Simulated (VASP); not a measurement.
# Sc3Al5N8 (Cm) in VASP: notebook

The runs below take Sc3Al5N8 through single point, with PBE.

Program: VASP 6.6.1. These are calculated values, not measurements. Logs are shortened: lines on timing, memory, paths and dates and some standing lists are left out, and cuts for length are marked.

## Step 1: The cell of the first run

The structure is monoclinic, space group Cm (No. 8). The conventional cell has a = 11.557 Å, b = 6.559 Å, c = 5.065 Å, α = 90.00°, β = 90.24°, γ = 90.00°. Al (site symmetry m) has 4 N at 1.89 to 1.93 Å within 2.5 Å. Within 2.5 Å of Al (site symmetry 1) lie 4 N at 1.91 to 1.99 Å. Within 2.5 Å of Al (site symmetry m) lie 4 N at 1.90 to 1.99 Å. Al (site symmetry m) has 4 N at 1.88 to 1.94 Å within 2.5 Å. Within 2.8 Å of Sc (site symmetry m) lie 4 N at 2.08 to 2.13 Å. Within 2.7 Å of Sc (site symmetry 1) lie 4 N at 2.05 to 2.14 Å. N (site symmetry m) has 1 Al at 1.89 Å and 3 Sc at 2.05 to 2.13 Å within 2.5 Å. N (site symmetry m) has 3 Al at 1.91 to 1.92 Å and 1 Sc at 2.09 Å within 2.5 Å.

## Step 2: Single point, PBE

Contents of INCAR:

```
SYSTEM = Sc3Al5N8
ALGO = Normal
EDIFF = 1E-6
ENCUT = 520
GGA = PE
ISIF = 2
ISMEAR = 0
LASPH = .TRUE.
LCHARG = .FALSE.
LREAL = Auto
LWAVE = .FALSE.
NBANDS = 58
NELM = 60
PREC = Accurate
SIGMA = 0.01
```

Contents of KPOINTS:

```
k-points
0
G
  4 4 5
  0 0 0
```

Contents of POSCAR:

```
Sc3Al5N8
1.0
    6.6441616598     -0.0494246918      0.0119181752
   -3.3648838686      5.7293004384     -0.0119181752
    0.0091222160     -0.0052667139      5.0648064321
Al Sc N
5 3 8
Direct
    0.3354088344      0.1645911656      0.4969622665
    0.1657920776      0.8358037786     -0.0029088152
    0.6641962214      0.3342079224     -0.0029088152
    0.6694654616      0.8305345384      0.0002487589
    0.8316678774      0.6683321226      0.4938566916
    0.1733816332      0.3266183668     -0.0100081667
    0.3345526516      0.6749238594      0.4884458347
    0.8250761406      0.1654473484      0.4884458347
    0.1761881550      0.3238118450      0.4102838485
    0.3471640205      0.1528359795      0.8724939846
    0.1536004764      0.8447042940      0.3740597792
    0.3411029902      0.6841205250      0.9106406059
    0.6552957060      0.3463995236      0.3740597792
    0.8158794750      0.1588970098      0.9106406059
    0.6776395379      0.8223604621      0.3744263804
    0.8335887410      0.6664112590      0.8772614268
```

Potentials or basis: VASP PAW PBE potentials, release 64 (Al, Sc_sv, N).

Launch:

```bash
cat potpaw_PBE.64/Al/POTCAR potpaw_PBE.64/Sc_sv/POTCAR potpaw_PBE.64/N/POTCAR > POTCAR
mpirun -np 1 vasp_std > vasp.out
```

OUTCAR:

```text
SYSTEM = Sc3Al5N8
   EDIFF = 1E-6
   ENCUT = 520
   GGA = PE
   ISIF = 2
   ISMEAR = 0
   LASPH = .TRUE.
   LREAL = Auto
   NELM = 60
   PREC = Accurate

 ion  position               nearest neighbor table
   1  0.335  0.165  0.497-   9 1.89  10 1.91  13 1.93  11 1.93   6 3.12   2 3.15   3 3.15   3 3.15
                             2 3.15   6 3.18   8 3.25   7 3.25   5 3.28   5 3.28   8 3.39   7 3.39
   2  0.166  0.836  0.997-  11 1.91  10 1.92  12 1.94  16 1.99   7 3.14   1 3.15   5 3.15   1 3.15
                             5 3.19   7 3.20   6 3.24   3 3.27   4 3.28   3 3.29   4 3.36
   3  0.664  0.334  0.997-  13 1.91  10 1.92  14 1.94  16 1.99   8 3.14   1 3.15   5 3.15   1 3.15
                             5 3.19   8 3.20   6 3.24   2 3.27   4 3.28   2 3.29   4 3.36
   4  0.669  0.831  0.000-  15 1.90  12 1.93  14 1.93  16 1.99   8 3.12   7 3.12   5 3.13   5 3.17
                             7 3.23   8 3.23   2 3.28   3 3.28   6 3.28   6 3.28   2 3.36   3 3.36
   5  0.832  0.668  0.494-  15 1.88  11 1.93  13 1.93  16 1.94   4 3.13   3 3.15   2 3.15   4 3.17
                             2 3.19   3 3.19   1 3.28   1 3.28   7 3.32   8 3.32   7 3.33   8 3.33
   6  0.173  0.327  0.990-  14 2.08  12 2.08  10 2.09   9 2.13   1 3.12   1 3.18   7 3.21   8 3.21
                             8 3.23   7 3.23   3 3.24   2 3.24   4 3.28   4 3.28
   7  0.335  0.675  0.488-   9 2.05  15 2.05  11 2.11  12 2.14   4 3.12   2 3.14   2 3.20   6 3.21
                             8 3.22   4 3.23   6 3.23   1 3.25   5 3.32   5 3.33   8 3.34   1 3.39
   8  0.825  0.165  0.488-   9 2.05  15 2.05  13 2.11  14 2.14   4 3.12   3 3.14   3 3.20   6 3.21
                             7 3.22   4 3.23   6 3.23   1 3.25   5 3.32   5 3.33   7 3.34   1 3.39
   9  0.176  0.324  0.410-   1 1.89   8 2.05   7 2.05   6 2.13
  10  0.347  0.153  0.872-   1 1.91   3 1.92   2 1.92   6 2.09
  11  0.154  0.845  0.374-   2 1.91   1 1.93   5 1.93   7 2.11
  12  0.341  0.684  0.911-   4 1.93   2 1.94   6 2.08   7 2.14
  13  0.655  0.346  0.374-   3 1.91   1 1.93   5 1.93   8 2.11
  14  0.816  0.159  0.911-   4 1.93   3 1.94   6 2.08   8 2.14
  15  0.678  0.822  0.374-   5 1.88   4 1.90   7 2.05   8 2.05
  16  0.834  0.666  0.877-   5 1.94   2 1.99   3 1.99   4 1.99

  LATTYP: Found a base centered monoclinic cell.
 ALAT       =    11.5574748406
 B/A-ratio  =     0.5674730573
 C/A-ratio  =     0.4382287182
 COS(beta)  =    -0.0041421347

  Lattice vectors:

 A1 = (  -3.3648838686,   5.7293004384,  -0.0119181752)
 A2 = (  -6.6441616598,   0.0494246918,  -0.0119181752)
 A3 = (   0.0091222160,  -0.0052667139,   5.0648064321)

Analysis of symmetry for initial positions (statically):
=====================================================================
 Subroutine PRICEL returns:
 Original cell was already a primitive cell.

 Routine SETGRP: Setting up the symmetry group for a
 base centered monoclinic supercell.

 Subroutine GETGRP returns: Found  2 space group operations
 (whereof  1 operations were pure point group operations)
 out of a pool of  4 trial point group operations.

The static configuration has the point symmetry C_1 .
 The point group associated with its full space group is C_1h.

Analysis of symmetry for dynamics (positions and initial velocities):
=====================================================================
 Subroutine PRICEL returns:
 Original cell was already a primitive cell.

 Routine SETGRP: Setting up the symmetry group for a
 base centered monoclinic supercell.

 Subroutine GETGRP returns: Found  2 space group operations
 (whereof  1 operations were pure point group operations)
 out of a pool of  4 trial point group operations.

The dynamic configuration has the point symmetry C_1 .
 The point group associated with its full space group is C_1h.

 Subroutine INISYM returns: Found  2 space group operations
 (whereof  1 operations are pure point group operations),
 and found     1 'primitive' translations

----------------------------------------------------------------------------------------

                                     Primitive cell

  volume of cell :     191.9558

  direct lattice vectors                    reciprocal lattice vectors
     6.644161660 -0.049424692  0.011918175     0.151168840  0.088782819 -0.000179948
    -3.364883869  5.729300438 -0.011918175     0.001303757  0.175307465  0.000179948
     0.009122216 -0.005266714  5.064806432    -0.000352653  0.000203604  0.197441759

  length of vectors
     6.644356177  6.644356177  5.064817385     0.175312405  0.175312405  0.197442179

[... 45 lines left out ...]
 Generating k-lattice:

  Cartesian coordinates                     Fractional coordinates (reciprocal lattice)
     0.037792210  0.022195705 -0.000044987     0.250000000  0.000000000 -0.000000000
     0.000325939  0.043826866  0.000044987    -0.000000000  0.250000000 -0.000000000
    -0.000070531  0.000040721  0.039488352     0.000000000  0.000000000  0.200000000

  Length of vectors
     0.043828101  0.043828101  0.039488436

  Shift w.r.t. Gamma in fractional coordinates (k-lattice)
     0.000000000  0.000000000  0.000000000

 Subroutine IBZKPT returns following result:
 ===========================================

 Found     27 irreducible k-points:

 Following reciprocal coordinates:
            Coordinates               Weight
  0.000000  0.000000  0.000000      1.000000
  0.250000 -0.000000  0.000000      4.000000
  0.500000 -0.000000  0.000000      2.000000
  0.250000  0.250000  0.000000      2.000000
  0.500000  0.250000  0.000000      4.000000
 -0.250000  0.250000  0.000000      2.000000
[... 16 lines left out ...]
  0.500000  0.250000  0.400000      4.000000
 -0.250000  0.250000  0.400000      2.000000
 [... further k-points ...]
   k-points           NKPTS =     27   k-points in BZ     NKDIM =     27   number of bands    NBANDS=     58
   number of dos      NEDOS =    301   number of ions     NIONS =     16
   total plane-waves  NPLWV = 100000
   dimension x,y,z NGX =    50 NGY =   50 NGZ =   40
   dimension x,y,z NGXF=   100 NGYF=  100 NGZF=   80
   ions per type =               5   3   8
   NGX,Y,Z   is equivalent  to a cutoff of  12.51, 12.51, 13.13 a.u.
   NGXF,Y,Z  is equivalent  to a cutoff of  25.02, 25.02, 26.26 a.u.
 SYSTEM =  Sc3Al5N8
   PREC   = accura    normal or accurate (medium, high low for compatibility)
   ISTART =      0    job   : 0-new  1-cont  2-samecut
   ICHARG =      2    charge: 1-file 2-atom 10-const
   ISPIN  =      1    spin polarized calculation?
   LNONCOLLINEAR =      F non collinear calculations
   LSORBIT =      F    spin-orbit coupling
   LASPH  =      T    aspherical Exc in radial PAW
   ENCUT  =  520.0 eV  38.22 Ry    6.18 a.u.  12.35 12.35  9.42*2*pi/ulx,y,z
   NELM   =     60;   NELMIN=  2; NELMDL= -5     # of ELM steps
   EDIFF  = 0.1E-05   stopping-criterion for ELM
   LREAL  =      T    real-space projection
   EDIFFG = 0.1E-04   stopping-criterion for IOM
   NSW    =      0    number of steps for IOM
   IBRION =     -1    ionic relax: 0-MD 1-quasi-New 2-CG
   NFREE  =      0    steps in history (QN), initial steepest desc. (CG)
   ISIF   =      2    stress and relaxation
   ISYM   =      2    0-nonsym 1-usesym 2-fastsym
   POTIM  = 0.5000    time-step for ionic-motion
   TEBEG  =    0.0;   TEEND  =   0.0 temperature during run
   PSTRESS=    0.0 pullay stress
   NELECT =      88.0000    total number of electrons
   NUPDOWN=      -1.0000    fix difference up-down
   EMIN   =  10.00;   EMAX   =-10.00  energy-range for DOS
   EFERMI =   0.00;   METHOD = LEGACY
   ISMEAR =     0;   SIGMA  =   0.01  broadening in eV -4-tet -1-fermi 0-gaus
   EFERMI_NEDOS =   21; number of points for ismear=-14 and -15
   IALGO  =     38    algorithm
   IMIX   =      4    mixing-type and parameters
     AMIX     =   0.40;   BMIX     =  1.00
     AMIX_MAG =   1.60;   BMIX_MAG =  1.00
  volume/ion in A,a.u.               =      12.00        80.96
  Fermi-wavevector in a.u.,A,eV,Ry     =   1.262318  2.385434 21.680146  1.593446
  Thomas-Fermi vector in A             =   2.395732
   LORBIT       =      0    0 simple, 1 ext, 2 COOP (PROOUT), +10 PAW based schemes
   GGA     = PE    functional components
   LHFCALC =     F    Hartree Fock is set to
   AEXX    =    0.0000 exact exchange contribution
   IVDW    =     0    specifies the selected vdW correction
   LEPSILON=     F    determine dielectric tensor
   LRPA    =     F    only Hartree local field effects (RPA)
 non-spin polarized calculation
 Gauss-broadening in eV      SIGMA  =   0.01
  energy-cutoff  :      520.00
  volume of cell :      191.96
 maximum number of plane-waves:      5239
 NGX is ok and might be reduce to    50

 number of electron      88.0000007 magnetization

 Free energy of the ion-electron system (eV)
  ---------------------------------------------------
  ext. energy  EPLUGINS =         0.00000000
  ---------------------------------------------------
  free energy    TOTEN  =      -127.12738178 eV

  energy without entropy =     -127.12738178  energy(sigma->0) =     -127.12738178

 E-fermi :   4.7238     XC(G=0): -10.6979

 val. band max:        4.5477035913   @ k =   0.0000   0.0000   0.4000
 cond. band min:       7.8420758548   @ k =   0.2500   0.2500   0.0000
 fundamental gap:      3.2943722635
 Fermi energy:         4.7237503268

 k-point     1 :       0.0000    0.0000    0.0000
  band No.  band energies     occupation
      1     -42.5484      2.00000
      2     -42.4695      2.00000
      3     -42.4499      2.00000
      4     -21.4537      2.00000
      5     -21.3912      2.00000
      6     -21.3215      2.00000
[... 1405 lines left out ...]
     55      10.1393      0.00000
     56      10.3044      0.00000

 [... further k-points ...]

 [bands above 56 left out]

------------------------ aborting loop because EDIFF is reached ----------------------------------------

  FORCE on cell =-STRESS in cart. coord.  units (eV):
  Direction    XX          YY          ZZ          XY          YZ          ZX
  --------------------------------------------------------------------------------------
  -------------------------------------------------------------------------------------
  Total       -0.4854892     -0.4649926     -0.8983659      0.0177506      0.0042645     -0.0073872
  in kB       -4.0521817     -3.8811049     -7.4982966      0.1481568      0.0355941     -0.0616580
  external PRESSURE =      -5.1438610 kB  Pullay stress =       0.0000000 kB

 VOLUME and BASIS-vectors are now :
 -----------------------------------------------------------------------------
  energy-cutoff  :      520.00
  volume of cell :      191.96
      direct lattice vectors                 reciprocal lattice vectors
     6.644161660 -0.049424692  0.011918175     0.151168840  0.088782819 -0.000179948
    -3.364883869  5.729300438 -0.011918175     0.001303757  0.175307465  0.000179948
     0.009122216 -0.005266714  5.064806432    -0.000352653  0.000203604  0.197441759

 POSITION                                       TOTAL-FORCE (eV/Angst)
 -----------------------------------------------------------------------------------
      1.67921      0.92380      2.51905        -0.000226      0.000131     -0.001209
     -1.70174      4.77513      5.04209         0.000902     -0.000032     -0.000103
      3.29755      1.87670      5.05401         0.000479     -0.000765     -0.000103
      1.65339      4.72529     -0.00066        -0.003022      0.001745      0.000653
      3.28138      3.78537      2.50324         0.003355     -0.001937     -0.004918
      0.06197      1.85751      5.01229         0.001869     -0.001079     -0.006126
[... 8 lines left out ...]
      1.73861      4.67609      1.89467         0.067066     -0.038721     -0.035162
      3.30410      3.77225      4.44515         0.000918     -0.000530     -0.001798
 -----------------------------------------------------------------------------------
    total drift:                               -0.000196      0.000114     -0.006603

  FREE ENERGIE OF THE ION-ELECTRON SYSTEM (eV)
  ---------------------------------------------------
  free  energy   TOTEN  =      -127.1273817843 eV

  energy  without entropy=     -127.1273817843  energy(sigma->0) =     -127.12738178
```

It took 11 min on 1 thread of Intel Xeon Platinum 8259CL at 2.50GHz (Skylake/Cascade Lake), shared host; peak memory 0.4 GiB.

What came out:

```yaml
Free_energy: -127.1274 eV
Pressure: -0.5 GPa
Largest_force: 0.085 eV/Å
Band_gap_on_the_k_mesh: 3.29 eV (least direct gap 3.40 eV)
```

Forces in eV/Å, atoms in the order of the input:
```
Al   0.000  0.000 -0.001
Al   0.001  0.000  0.000
Al   0.000 -0.001  0.000
Al  -0.003  0.002  0.001
Al   0.003 -0.002 -0.005
Sc   0.002 -0.001 -0.006
Sc  -0.015  0.011  0.006
Sc  -0.017  0.007  0.006
N    0.066 -0.038  0.020
N    0.050 -0.029 -0.018
N   -0.051  0.027 -0.015
N   -0.002  0.059  0.032
N   -0.049  0.031 -0.015
N   -0.052 -0.028  0.032
N    0.067 -0.039 -0.035
N    0.001 -0.001 -0.002
```

Stress tensor (GPa, compression positive):
```
-0.41  0.01 -0.01
 0.01 -0.39  0.00
-0.01  0.00 -0.75
```

## Step 3: Single point, PBE

This run uses another cell than the first one, of 12.06 Å³/atom.

Contents of INCAR:

```
PREC = Accurate
ENCUT = 520
EDIFF = 1E-6
ISMEAR = 0
SIGMA = 0.01
LREAL = Auto
LASPH = True
NELM = 100
ALGO = Normal
ISIF = 2
LWAVE = False
LCHARG = True
GGA = PE
LELF = True
LVHAR = True
NBANDS = 58
```

Contents of KPOINTS:

```
Automatic mesh
0
Gamma
  4 4 5
```

Contents of POSCAR:

```
Sc3Al5N8
1.0
    6.6773824681     -0.0496718152      0.0118588808
   -3.3817082879      5.7579469406     -0.0118588808
    0.0091678271     -0.0052930475      5.0396083901
Al Sc N
5 3 8
Direct
    0.3354566851      0.1645433149      0.4962934978
    0.1658162490      0.8360190650     -0.0034911192
    0.6639809350      0.3341837510     -0.0034911192
    0.6694431074      0.8305568926     -0.0006186927
    0.8316997766      0.6683002234      0.4934360784
    0.1732742476      0.3267257524     -0.0123851340
    0.3346733811      0.6748119967      0.4862362649
    0.8251880033      0.1653266189      0.4862362649
    0.1763102457      0.3236897543      0.4114562144
    0.3470793117      0.1529206883      0.8739465907
    0.1536083895      0.8446758222      0.3754141613
    0.3410973789      0.6842698953      0.9117163506
    0.6553241778      0.3463916105      0.3754141613
    0.8157301047      0.1589026211      0.9117163506
    0.6777690643      0.8222309357      0.3757803746
    0.8335489420      0.6664510580      0.8783397554
```

Potentials or basis: VASP PAW PBE potentials, release 64 (Al, Sc_sv, N).

Launch:

```bash
cat potpaw_PBE.64/Al/POTCAR potpaw_PBE.64/Sc_sv/POTCAR potpaw_PBE.64/N/POTCAR > POTCAR
mpirun -np 1 vasp_std > vasp.out
```

It took 11 min on 1 thread of Intel Xeon Platinum 8259CL at 2.50GHz (Skylake/Cascade Lake), shared host; peak memory 0.41 GiB.

Results (log left out):

```yaml
Free_energy: -127.1196 eV
Pressure: -1.6 GPa
Largest_force: 0.081 eV/Å
Band_gap_on_the_k_mesh: 3.24 eV (least direct gap 3.32 eV)
```

Forces in eV/Å, atoms in the order of the input:
```
Al   0.002 -0.001 -0.001
Al   0.003  0.003 -0.001
Al  -0.001 -0.004 -0.001
Al  -0.005  0.003  0.000
Al   0.001  0.000 -0.004
Sc   0.004 -0.002 -0.005
Sc  -0.014  0.013  0.004
Sc  -0.018  0.006  0.004
N    0.062 -0.036  0.018
N    0.046 -0.027 -0.015
N   -0.050  0.025 -0.013
N   -0.002  0.055  0.030
N   -0.047  0.031 -0.013
N   -0.048 -0.026  0.030
N    0.064 -0.037 -0.032
N    0.003 -0.002 -0.001
```

Stress tensor (GPa, compression positive):
```
-1.87  0.00 -0.03
 0.00 -1.86  0.02
-0.03  0.02 -1.00
```

Levels at points of the mesh, in eV from the valence-band top:
| k point | band 42 | band 43 | band 44 | band 45 | band 46 | band 47 |
| --- | --- | --- | --- | --- | --- | --- |
| (0.00, 0.00, 0.00) | -0.32 | -0.07 | -0.03 | 3.38 | 3.61 | 3.67 |
| (0.50, 0.00, 0.00) | -0.31 | -0.23 | -0.14 | 3.33 | 3.69 | 3.81 |
| (0.50, 0.50, 0.00) | -0.24 | -0.14 | -0.08 | 3.57 | 3.58 | 3.98 |
